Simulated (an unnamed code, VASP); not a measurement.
Two plane-wave programs on Zr

```xyz
2
Lattice="0.0000 2.9008 2.9008 2.9008 0.0000 2.9008 2.9008 2.9008 0.0000" Properties=species:S:1:pos:R:3 pbc="T T T"
Zr    0.7252    0.7252    0.7252
Zr    5.0764    5.0764    5.0764
```

Alike in both runs: task single point; functional LDA; k mesh 10 × 10 × 10; occupations fermi-dirac, width 0.1 eV; no spin polarisation.

```csv
,VASP,unnamed code
version,VASP 6.6.1,unnamed code
potentials or method,"VASP PAW LDA potentials, release 64 (Zr_sv), cutoff 520 eV","plane waves (420 eV) with PAW, scalar-relativistic"
valence electrons in the cell,24,24
```

```tsv
	VASP	unnamed code	unnamed code less VASP
pressure (GPa)	6.8	6.6	-0.19
```

LDA's correlation is that of Perdew and Zunger in VASP and of Perdew and Wang (1992) in the unnamed code.
